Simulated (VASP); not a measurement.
## Si4C: single point with PBE

Crystal: Si4C.

```
Si C
1.0
     3.44846    0.00000    0.00000
     0.00000    3.44846    0.00000
     0.00000    0.00000    7.10954
Si C
4 1
Cartesian
  1.7242 0.0000 3.5184
  0.0000 1.7242 3.5184
  1.7242 1.7242 0.4929
  1.7242 1.7242 5.3027
  1.7242 1.7242 2.3497
```

The cell was generated, and may not be a known phase.

```
Program                : VASP 6.6.1
Task                   : single point
Functional             : PBE
Potentials or basis    : VASP PAW PBE potentials, release 64 (Si, C)
Cutoff                 : 600 eV
k mesh                 : 5 × 5 × 3
Occupations            : gaussian, width 0.2 eV
Spin                   : no spin polarisation
Dipole correction      : no
Further INCAR settings : ALGO = Normal; EDIFF = 1e-06; NBANDS = 18
```

The pressure is 0.2 GPa. The largest force is 0.037 eV/Å and the band gap on the k mesh is zero (bands 10 and 11 overlap by 2.04 eV).

Forces in eV/Å, atoms in the order of the input:
```
Si   0.000  0.000  0.006
Si   0.000  0.000  0.006
Si   0.000  0.000 -0.012
Si   0.000  0.000 -0.037
C    0.000  0.000  0.036
```

Stress tensor (GPa, compression positive):
```
0.01 0.00 0.00
0.00 0.01 0.00
0.00 0.00 0.57
```

Levels at points of the mesh, in eV from the Fermi level:
| k point | band 6 | band 7 | band 8 | band 9 | band 10 | band 11 | band 12 | band 13 | band 14 | band 15 |
| --- | --- | --- | --- | --- | --- | --- | --- | --- | --- | --- |
| (0.00, 0.00, 0.00) | -4.29 | -3.25 | -1.17 | -0.81 | -0.32 | -0.32 | 1.96 | 1.96 | 2.78 | 3.51 |

Wall time 21 s on 1 thread of Intel Xeon 8481C (shared host), peak memory 0.2 GiB.

Caveat: the k points lie up to 0.36 Å⁻¹ apart, too coarse for converged energies and pressures of a metal.
